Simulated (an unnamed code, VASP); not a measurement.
**One calculation of NaH, two programs**

Contents of INCAR:

```
SYSTEM = NaH
ALGO     = Normal         ! electronic algorithm
EDIFF    = 1E-6           ! SCF threshold, eV
ENCUT    = 500            ! plane-wave cutoff, eV
GGA      = PE             ! functional
GGA_COMPAT= .FALSE.      
ISIF     = 2              ! what is computed and relaxed
ISMEAR   = 0              ! smearing method
LASPH    = .TRUE.         ! aspherical terms in the spheres
LCHARG   = .FALSE.        ! write CHGCAR
LREAL    = .FALSE.        ! projectors in reciprocal space
LWAVE    = .FALSE.        ! write WAVECAR
NBANDS   = 11             ! bands
NELM     = 120            ! most SCF steps
PREC     = Accurate       ! precision mode
SIGMA    = 0.02           ! smearing width, eV
```

KPOINTS

```
k-points
0
G
  8 8 8
  0 0 0
```

Contents of POSCAR:

```
NaH
1.0
    0.0000000000      2.5256255864      2.5256255864
    2.5256255864      0.0000000000      2.5256255864
    2.5256255864      2.5256255864      0.0000000000
Na H
1 1
Direct
    0.0000000000      0.0000000000      0.0000000000
    0.5000000000      0.5000000000      0.5000000000
```

Input for the unnamed code:

```yaml
crystal:
  lattice:
    - [0.0, 2.5256255864, 2.5256255864]
    - [2.5256255864, 0.0, 2.5256255864]
    - [2.5256255864, 2.5256255864, 0.0]
  atoms:
    - { symbol: Na, position: [0.0, 0.0, 0.0] }
    - { symbol: H, position: [0.5, 0.5, 0.5] }
basis:
  ecutwfc: 420
kpoints:
  mp_grid: { grid: [8, 8, 8] }
hamiltonian:
  xc: pbe
scf:
  occupations: { method: gaussian, width: 0.02 }
output:
  forces: true
  stress: true
  eigenvalues: true
```

Alike in both runs: task single point; functional PBE; k mesh 8 × 8 × 8; occupations gaussian, width 0.02 eV; no spin polarisation.

|  | VASP | unnamed code |
| --- | --- | --- |
| version | VASP 6.6.1 | unnamed code |
| potentials or method | VASP PAW PBE potentials, release 64 (Na_pv, H), cutoff 500 eV | scalar-relativistic, plane waves, PAW |
| valence electrons in the cell | 8 | 10 |

|  | VASP | unnamed code | unnamed code less VASP |
| --- | --- | --- | --- |
| gap on the k mesh at the Fermi level (eV) | 3.54 | 3.55 | +0.002 |
| least direct gap on the mesh (eV) | 4.33 | 4.33 | +0.003 |
| pressure (GPa) | -2.5 | -2.4 | +0.07 |

VASP's potentials hold 8 valence electrons a cell and the unnamed code's 10, so a difference there can come from the potentials and not from the codes.

Run times:

- unnamed code: 2.8 s of wall time on 1 thread (processor not recorded), started by `dft run input.yaml --threads 1 --pin off --max-ram 1331MiB --backend cpu --events-out ev --progress --plain --runs-dir out`.

Each run was timed once on a shared host, so it is rough. A run may also have computed things that aren't shown. The unnamed code was a development build.
